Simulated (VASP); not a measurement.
# GaSi62 (a cell with a defect) in VASP: notebook

GaSi62 (a cell with a defect) is run at these levels: LDA; tasks: relaxation of the atoms, single point.

Program: VASP 6.6.1. These are calculated values, not measurements. Logs are shortened: lines on timing, memory, paths and dates and some standing lists are left out, and cuts for length are marked.

## (1) The cell of the first run

The cell holds a defect, 63 atoms: a = 10.860 Å, b = 10.860 Å, c = 10.860 Å, α = 90.00°, β = 90.00°, γ = 90.00°.

## (2) Relaxation of the atoms, LDA, collinear spin

The input, INCAR:

```
SYSTEM = GaSi62
ALGO     = Normal         ! electronic algorithm
EDIFF    = 1E-6           ! SCF threshold, eV
EDIFFG   = -0.03          ! ionic threshold
ENCUT    = 520            ! plane-wave cutoff, eV
GGA      = CA             ! functional
IBRION   = 2              ! ionic algorithm
ISIF     = 2              ! what is computed and relaxed
ISMEAR   = 0              ! smearing method
ISPIN    = 2              ! spin polarisation
LASPH    = .True.         ! aspherical terms in the spheres
LCHARG   = .False.        ! write CHGCAR
LORBIT   = 11             ! projections on sites
LREAL    = Auto         
LUSENCCL = .False.      
LWAVE    = .False.        ! write WAVECAR
MAGMOM   = 0 0 0 0 0 0 0 0 0 0 0 0 0 0 0 0 0 0 0 0 0 0 0 0 0 0 0 0 0 0 0 0 0 0 0 0 0 0 0 0 0 0 0 0 0 0 0 0 0 0 0 0 0 0 0 0 0 0 0 0 0 0 1 ! initial moments
NELECT   = 259.0        
NELM     = 150            ! most SCF steps
NSW      = 80             ! ionic steps
PREC     = Accurate       ! precision mode
SIGMA    = 0.02           ! smearing width, eV
```

The input, KPOINTS:

```
k-points
0
Gamma
  1 1 1
  0 0 0
```

The input, POSCAR:

```
GaSi62
1.0
   10.8600000000      0.0000000000      0.0000000000
    0.0000000000     10.8600000000      0.0000000000
    0.0000000000      0.0000000000     10.8600000000
Si Ga
62 1
Direct
    0.5034689000     -0.0001959000     -0.0006955000
    0.8742504000      0.3747273000      0.1289044000
    0.7492538000     -0.0001180000      0.2498294000
    0.8736580000      0.1228755000      0.3762645000
    0.0015215000      0.0031906000     -0.0020713000
    0.1321799000      0.1273739000      0.1290952000
    0.2521059000      0.2495917000      0.0005689000
    0.3754069000      0.3723292000      0.1240731000
    0.5052022000      0.4999658000      0.0010574000
    0.6236162000      0.6247767000      0.1252390000
    0.7528477000      0.7509841000      0.0027761000
    0.8777550000      0.8788153000      0.1268527000
    0.2503924000      0.0050939000      0.2513946000
    0.3755563000      0.1247825000      0.3763735000
    0.5004835000      0.2525162000      0.2483991000
    0.6215849000      0.3762070000      0.3779266000
    0.7501304000      0.5019630000      0.2470732000
    0.8758505000      0.6280684000      0.3706400000
    0.5028311000     -0.0046439000      0.5048352000
    0.6265763000      0.1246337000      0.6251111000
    0.7518192000      0.2492908000      0.4973298000
    0.8783986000      0.3765054000      0.6234970000
    0.7493746000     -0.0005043000      0.7538981000
    0.8728914000      0.1225693000      0.8739943000
   -0.0021170000      0.5000371000      0.0007849000
    0.1250877000      0.6251383000      0.1254421000
    0.2480810000      0.7524187000      0.0033767000
    0.3721437000      0.8749818000      0.1223088000
   -0.0057833000      0.2507645000      0.2477812000
    0.1256205000      0.3755200000      0.3711451000
    0.2533924000      0.4968568000      0.2514138000
    0.3779184000      0.6239426000      0.3762676000
    0.4972697000      0.7510194000      0.2519104000
    0.6259025000      0.8800139000      0.3735490000
   -0.0036525000     -0.0063035000      0.4939675000
    0.1288546000      0.1267153000      0.6252703000
    0.2513856000      0.2484643000      0.5024708000
    0.3758340000      0.3788467000      0.6258665000
    0.4974612000      0.5021040000      0.4968341000
    0.6244777000      0.6266611000      0.6225125000
    0.7511906000      0.7493631000      0.5049365000
    0.8728435000      0.8793306000      0.6234839000
    0.2489779000      0.0031618000      0.7441355000
    0.3705944000      0.1248174000      0.8735755000
    0.4996532000      0.2481645000      0.7513122000
    0.6293532000      0.3744200000      0.8755199000
    0.7532924000      0.5031656000      0.7521544000
    0.8736455000      0.6318517000      0.8754980000
   -0.0011383000      0.7441192000      0.2530001000
    0.1243288000      0.8746247000      0.3774429000
    0.0047733000      0.4971135000      0.4941064000
    0.1232958000      0.6199710000      0.6261217000
    0.2525664000      0.7534202000      0.5045590000
    0.3719681000      0.8779011000      0.6238176000
   -0.0029535000      0.2520908000      0.7533464000
    0.1271580000      0.3774953000      0.8721894000
    0.2474261000      0.5041161000      0.7481214000
    0.3780747000      0.6270530000      0.8770408000
    0.5007818000      0.7507632000      0.7515063000
    0.6261714000      0.8760024000      0.8779905000
    0.0019787000      0.7475135000      0.7496006000
    0.1211905000      0.8697066000      0.8693003000
    0.6219726000      0.1220828000      0.1273345000
```

Potentials or basis: VASP PAW LDA potentials, release 64 (Si, Ga_d).

Launch:

```console
$ cat potpaw_LDA.64/Si/POTCAR potpaw_LDA.64/Ga_d/POTCAR > POTCAR
$ mpirun -np 1 vasp_gam > vasp.out
```

OUTCAR:

```text
SYSTEM = GaSi62
   EDIFF = 1E-6
   EDIFFG = -0.03
   ENCUT = 520
   GGA = CA
   IBRION = 2
   ISIF = 2
   ISMEAR = 0
   ISPIN = 2
   LASPH = .True.
   LORBIT = 11
   LREAL = Auto
   NELECT = 259.0
   NELM = 150
   NSW = 80
   PREC = Accurate

 ion  position               nearest neighbor table
   1  0.503  1.000  0.999-  60 2.31  63 2.31  28 2.38  44 2.41
   2  0.874  0.375  0.129-  29 2.28  17 2.32  25 2.36
   3  0.749  1.000  0.250-  34 2.30  63 2.33  12 2.34   4 2.34
   4  0.874  0.123  0.376-  21 2.32  35 2.32   3 2.34  29 2.36
   5  0.002  0.003  0.998-  24 2.33  12 2.36  62 2.40   6 2.42
   6  0.132  0.127  0.129-  13 2.28   7 2.33  29 2.39   5 2.42
   7  0.252  0.250  0.001-   8 2.32  44 2.32   6 2.33  56 2.39
   8  0.375  0.372  0.124-  15 2.32   7 2.32  31 2.34   9 2.39
[... 41 lines left out ...]
  50  0.124  0.875  0.377-  35 2.28  53 2.36  49 2.39  13 2.40
  51  0.005  0.497  0.494-  30 2.29  52 2.34  22 2.36  18 2.40
  52  0.123  0.620  0.626-  57 2.27  61 2.34  51 2.34  53 2.41
[... 8 lines left out ...]
  61  0.002  0.748  0.750-  62 2.26  48 2.32  52 2.34  42 2.43
  62  0.121  0.870  0.869-  61 2.26  27 2.38   5 2.40  43 2.42
  63  0.622  0.122  0.127-   1 2.31   3 2.33  15 2.34

  LATTYP: Found a simple cubic cell.
 ALAT       =    10.8600000000

  Lattice vectors:

 A1 = (  10.8600000000,   0.0000000000,   0.0000000000)
 A2 = (   0.0000000000,  10.8600000000,   0.0000000000)
 A3 = (   0.0000000000,   0.0000000000,  10.8600000000)

Analysis of symmetry for initial positions (statically):
=====================================================================
 Subroutine PRICEL returns:
 Original cell was already a primitive cell.

 Routine SETGRP: Setting up the symmetry group for a
 simple cubic supercell.

 Subroutine GETGRP returns: Found  1 space group operations
 (whereof  1 operations were pure point group operations)
 out of a pool of 48 trial point group operations.

The static configuration has the point symmetry C_1 .

Analysis of symmetry for dynamics (positions and initial velocities):
=====================================================================
 Subroutine PRICEL returns:
 Original cell was already a primitive cell.

 Routine SETGRP: Setting up the symmetry group for a
 simple cubic supercell.

 Subroutine GETGRP returns: Found  1 space group operations
 (whereof  1 operations were pure point group operations)
 out of a pool of 48 trial point group operations.

The dynamic configuration has the point symmetry C_1 .

Analysis of structural, dynamic, and magnetic symmetry:
=====================================================================
 Subroutine PRICEL returns:
 Original cell was already a primitive cell.

 Routine SETGRP: Setting up the symmetry group for a
 simple cubic supercell.

 Subroutine GETGRP returns: Found  1 space group operations
 (whereof  1 operations were pure point group operations)
 out of a pool of 48 trial point group operations.

The overall configuration has the point symmetry C_1 .

 Subroutine INISYM returns: Found  1 space group operations
 (whereof  1 operations are pure point group operations),
 and found     1 'primitive' translations

----------------------------------------------------------------------------------------

                                     Primitive cell

  volume of cell :    1280.8241
[... 202 lines left out ...]
   ISMEAR =     0;   SIGMA  =   0.02  broadening in eV -4-tet -1-fermi 0-gaus
   EFERMI_NEDOS =   21; number of points for ismear=-14 and -15
   IALGO  =     38    algorithm
   IMIX   =      4    mixing-type and parameters
     AMIX     =   0.40;   BMIX     =  1.00
     AMIX_MAG =   1.60;   BMIX_MAG =  1.00
  volume/ion in A,a.u.               =      20.33       137.20
  Fermi-wavevector in a.u.,A,eV,Ry     =   0.960900  1.815838 12.562655  0.923329
  Thomas-Fermi vector in A             =   2.090225
   LORBIT       =     11    0 simple, 1 ext, 2 COOP (PROOUT), +10 PAW based schemes
   GGA     = CA    functional components
   LHFCALC =     F    Hartree Fock is set to
   AEXX    =    0.0000 exact exchange contribution
   IVDW    =     0    specifies the selected vdW correction
   LEPSILON=     F    determine dielectric tensor
   LRPA    =     F    only Hartree local field effects (RPA)
 conjugate gradient relaxation of ions
 spin polarized calculation
 Gauss-broadening in eV      SIGMA  =   0.02
  energy-cutoff  :      520.00
  volume of cell :     1280.82
 maximum number of plane-waves:     17229
 NGX is ok and might be reduce to    84

--------------------------------------- Ionic step        1  -------------------------------------------

 number of electron     259.0000005 magnetization       0.8766393

 Free energy of the ion-electron system (eV)
  ---------------------------------------------------
  ext. energy  EPLUGINS =         0.00000000
  ---------------------------------------------------
  free energy    TOTEN  =      -374.21767427 eV

  energy without entropy =     -374.21216916  energy(sigma->0) =     -374.21492171

------------------------ aborting loop because EDIFF is reached ----------------------------------------

  FORCE on cell =-STRESS in cart. coord.  units (eV):
  Direction    XX          YY          ZZ          XY          YZ          ZX
  --------------------------------------------------------------------------------------
  -------------------------------------------------------------------------------------
  Total      -24.6694212    -26.8359696    -25.7653645      0.3273323      3.0110089     -0.2688851
  in kB      -30.8588734    -33.5689995    -32.2297842      0.4094586      3.7664581     -0.3363472
  external PRESSURE =     -32.2192191 kB  Pullay stress =       0.0000000 kB
[... 272 lines left out ...]
  FREE ENERGIE OF THE ION-ELECTRON SYSTEM (eV)
  ---------------------------------------------------
  free  energy   TOTEN  =      -375.1668404465 eV

  energy  without entropy=     -375.1630547626  energy(sigma->0) =     -375.16494760

[... ionic steps 4 to 13 ...]

--------------------------------------- Ionic step       14  -------------------------------------------

 number of electron     258.9999985 magnetization       0.8680732

------------------------ aborting loop because EDIFF is reached ----------------------------------------
[... 189 lines left out ...]
--------------------------------------- Ionic step       16  -------------------------------------------

 number of electron     258.9999987 magnetization       0.8678380

 Free energy of the ion-electron system (eV)
  ---------------------------------------------------
  ext. energy  EPLUGINS =         0.00000000
  ---------------------------------------------------
  free energy    TOTEN  =      -375.29588046 eV

  energy without entropy =     -375.29224676  energy(sigma->0) =     -375.29406361

 E-fermi :   5.4605     XC(G=0):  -9.5233

 val. band max:        5.4391646455   @ k =   0.0000   0.0000   0.0000
 cond. band min:       5.4817438138   @ k =   0.0000   0.0000   0.0000
 fundamental gap:      0.0425791683
 Fermi energy:         5.4604542297

 spin component 1

 k-point     1 :       0.0000    0.0000    0.0000
  band No.  band energies     occupation
      1      -9.1929      1.00000
      2      -9.1524      1.00000
      3      -9.1524      1.00000
      4      -9.0616      1.00000
      5      -9.0615      1.00000
      6      -6.3024      1.00000
[... 133 lines left out ...]
    140       6.7192      0.00000
    141       6.7199      0.00000
 Fermi energy:         5.4604542297

 spin component 2

 k-point     1 :       0.0000    0.0000    0.0000
  band No.  band energies     occupation
      1      -9.1880      1.00000
      2      -9.1483      1.00000
      3      -9.1483      1.00000
      4      -9.0596      1.00000
      5      -9.0594      1.00000
      6      -6.2892      1.00000
[... 133 lines left out ...]
    140       6.7283      0.00000
    141       6.7290      0.00000
 [bands above 141 left out]

------------------------ aborting loop because EDIFF is reached ----------------------------------------

  FORCE on cell =-STRESS in cart. coord.  units (eV):
  Direction    XX          YY          ZZ          XY          YZ          ZX
  --------------------------------------------------------------------------------------
  -------------------------------------------------------------------------------------
  Total      -26.8565307    -26.8242829    -26.8403783     -2.5053501      2.4256452      2.4531854
  in kB      -33.5947193    -33.5543806    -33.5745143     -3.1339317      3.0342292      3.0686791
  external PRESSURE =     -33.5745381 kB  Pullay stress =       0.0000000 kB
[... 78 lines left out ...]
  FREE ENERGIE OF THE ION-ELECTRON SYSTEM (eV)
  ---------------------------------------------------
  free  energy   TOTEN  =      -375.2958804588 eV

  energy  without entropy=     -375.2922467590  energy(sigma->0) =     -375.29406361

 reached required accuracy - stopping structural energy minimisation

 total charge

# of ion       s       p       d       tot
------------------------------------------
    1        0.753   0.958   0.000   1.711
    2        0.788   0.854   0.000   1.642
    3        0.753   0.958   0.000   1.711
    4        0.746   0.962   0.000   1.708
    5        0.749   0.944   0.000   1.693
    6        0.747   0.956   0.000   1.703
[... 55 lines left out ...]
   62        0.752   0.938   0.000   1.690
   63        0.956   0.796   9.953  11.705
--------------------------------------------------
tot         47.479  59.515   9.953 116.947

 magnetization (x)

# of ion       s       p       d       tot
------------------------------------------
    1        0.000   0.004   0.000   0.004
    2        0.000   0.003   0.000   0.004
    3        0.000   0.004   0.000   0.004
    4        0.000   0.008   0.000   0.008
    5        0.000   0.008   0.000   0.008
    6        0.000   0.010   0.000   0.010
[... 55 lines left out ...]
   62        0.000   0.007   0.000   0.007
   63        0.002   0.012  -0.000   0.014
--------------------------------------------------
tot          0.010   0.383  -0.000   0.393
```

Wall time 16 min (1 × NVIDIA H100 80GB with 1 thread of AMD EPYC 7R13 (Zen 3), shared host); peak memory 1.9 GiB.

What came out:

| Property | Result |
| --- | --- |
| Free energy | -375.2959 eV |
| Energy gained by relaxing | 17.1 meV/atom |
| Ionic steps | 16 |
| Largest force after relaxing | 0.017 eV/Å |
| Net moment | 0.87 μB per cell |
| Valence electrons inside the program's atomic spheres | Si 1.71, 1.64, 1.69, 1.70 (each value once); Ga 11.71 |

Forces on the atoms (eV/Å):
```
Si  -0.004 -0.015  0.002
Si   0.002  0.005  0.006
Si   0.000 -0.005  0.013
Si  -0.001  0.000 -0.007
Si   0.007  0.001 -0.013
Si   0.000  0.007  0.004
Si  -0.001 -0.002 -0.003
Si  -0.002  0.000 -0.006
Si   0.003 -0.001 -0.008
Si  -0.002 -0.003 -0.001
Si   0.003 -0.004  0.001
Si  -0.002  0.001  0.000
Si   0.007  0.002 -0.003
Si  -0.014 -0.006  0.003
Si  -0.010  0.002  0.007
Si  -0.005  0.002 -0.005
Si   0.000  0.008 -0.009
Si  -0.007 -0.004 -0.001
Si   0.005 -0.003  0.005
Si   0.004  0.007  0.007
Si   0.008  0.008  0.005
Si  -0.009  0.001  0.002
Si   0.001  0.008 -0.006
Si  -0.005  0.003 -0.008
Si   0.014 -0.003 -0.008
Si  -0.007  0.000  0.000
Si  -0.004  0.003 -0.006
Si  -0.009 -0.005  0.001
Si   0.009 -0.001  0.004
Si  -0.006 -0.004 -0.008
Si   0.001 -0.002  0.005
Si   0.005  0.001  0.004
Si   0.004 -0.006 -0.005
Si  -0.006  0.002  0.007
Si   0.011 -0.002 -0.005
Si  -0.008  0.006  0.000
Si   0.005  0.000  0.016
Si   0.009  0.002  0.004
Si   0.012 -0.005  0.001
Si  -0.005 -0.016  0.002
Si   0.011  0.000  0.007
Si  -0.001  0.007  0.003
Si  -0.002  0.005  0.003
Si   0.004  0.004  0.002
Si  -0.004  0.005 -0.009
Si  -0.002  0.005 -0.012
Si   0.006  0.003 -0.002
Si   0.000  0.001 -0.001
Si   0.004  0.003 -0.002
Si  -0.004 -0.011 -0.005
Si  -0.002 -0.004 -0.005
Si  -0.008  0.002 -0.001
Si   0.001  0.012 -0.006
Si  -0.007  0.002  0.002
Si   0.003  0.005  0.001
Si  -0.009 -0.001 -0.006
Si   0.008 -0.005 -0.006
Si   0.003  0.001  0.009
Si  -0.002  0.002  0.004
Si   0.004 -0.003  0.001
Si   0.004 -0.006  0.004
Si  -0.003 -0.001  0.015
Ga  -0.007 -0.007  0.008
```

Step by step:
| step | energy change (eV) | largest force (eV/Å) | pressure (GPa) |
| --- | --- | --- | --- |
| 1 | 0.0000 | 1.5143 | -3.22 |
| 2 | -0.9485 | 0.3171 | -3.44 |
| 3 | -0.9492 | 0.3220 | -3.44 |
| 4 | -1.0102 | 0.1415 | -3.43 |
| 5 | -1.0171 | 0.1928 | -3.43 |
| 6 | -1.0394 | 0.1570 | -3.42 |
| 7 | -1.0460 | 0.1768 | -3.42 |
| 8 | -1.0596 | 0.1503 | -3.41 |
| 9 | -1.0630 | 0.1313 | -3.40 |
| 10 | -1.0701 | 0.0988 | -3.39 |
| 11 | -1.0708 | 0.0868 | -3.38 |
| 12 | -1.0748 | 0.0543 | -3.38 |
| 13 | -1.0753 | 0.0487 | -3.37 |
| 14 | -1.0772 | 0.0317 | -3.36 |
| 15 | -1.0772 | 0.0366 | -3.36 |
| 16 | -1.0782 | 0.0170 | -3.36 |

Final structure:
```
CELL_PARAMETERS angstrom
10.86000 0.00000 0.00000
0.00000 10.86000 0.00000
0.00000 0.00000 10.86000
ATOMIC_POSITIONS crystal
Si 0.49848 0.99926 0.99264
Si 0.87465 0.37507 0.12507
Si 0.75790 0.99888 0.25129
Si 0.87660 0.12521 0.37707
Si 0.99961 0.00163 0.00108
Si 0.12538 0.12465 0.12593
Si 0.25052 0.25093 0.99988
Si 0.37350 0.37685 0.12552
Si 0.50181 0.49964 0.00116
Si 0.62464 0.62563 0.12604
Si 0.75061 0.75076 0.99966
Si 0.87697 0.87318 0.12535
Si 0.25192 0.00122 0.24962
Si 0.37633 0.12666 0.37420
Si 0.49916 0.25796 0.25169
Si 0.62497 0.37708 0.37751
Si 0.74942 0.49952 0.24896
Si 0.87686 0.62497 0.37470
Si 0.50111 0.00118 0.49821
Si 0.62455 0.12458 0.62504
Si 0.75063 0.25081 0.49996
Si 0.87504 0.37482 0.62534
Si 0.74933 0.00166 0.75110
Si 0.87540 0.12498 0.87524
Si 0.99807 0.49888 0.99965
Si 0.12432 0.62451 0.12546
Si 0.24978 0.74983 0.00032
Si 0.37601 0.87640 0.12411
Si 0.99921 0.24958 0.24858
Si 0.12475 0.37691 0.37451
Si 0.24999 0.50203 0.24945
Si 0.37539 0.62639 0.37462
Si 0.50088 0.75224 0.24939
Si 0.62645 0.87629 0.37402
Si 0.00156 0.00102 0.50056
Si 0.12441 0.12499 0.62600
Si 0.24959 0.25021 0.50041
Si 0.37549 0.37673 0.62567
Si 0.50033 0.50224 0.50051
Si 0.62491 0.62451 0.62603
Si 0.74990 0.74978 0.50048
Si 0.87645 0.87576 0.62553
Si 0.25017 0.00071 0.74816
Si 0.37297 0.12526 0.87347
Si 0.50172 0.24950 0.75106
Si 0.62527 0.37508 0.87557
Si 0.75088 0.49848 0.75177
Si 0.87460 0.62527 0.87542
Si 0.00214 0.75021 0.24988
Si 0.12616 0.87601 0.37518
Si 0.00047 0.50054 0.50002
Si 0.12529 0.62526 0.62540
Si 0.25067 0.75074 0.49982
Si 0.37593 0.87564 0.62401
Si 0.99877 0.25104 0.75201
Si 0.12494 0.37513 0.87606
Si 0.25038 0.50042 0.75039
Si 0.37589 0.62493 0.87369
Si 0.50088 0.75016 0.74847
Si 0.62476 0.87357 0.87384
Si 0.00026 0.75068 0.74996
Si 0.12496 0.87586 0.87346
Ga 0.61621 0.11631 0.13416
```

Levels at points of the mesh, in eV from the Fermi level:
Spin up:
| k point | band 128 | band 129 | band 130 | band 131 | band 132 | band 133 |
| --- | --- | --- | --- | --- | --- | --- |
| (0.00, 0.00, 0.00) | -0.13 | -0.13 | -0.02 | 0.76 | 0.76 | 0.81 |
Spin down:
```tsv
k point	band 127	band 128	band 129	band 130	band 131	band 132
(0.00, 0.00, 0.00)	-0.73	-0.13	-0.13	0.02	0.77	0.77
```

Caveat: the k points lie up to 0.58 Å⁻¹ apart; the cell carries a net charge on a neutralising background, which shifts energy and pressure; the cell is charged against a uniform background, so pressure and absolute levels hang on convention.

(Part 1 of 2 ends here.)
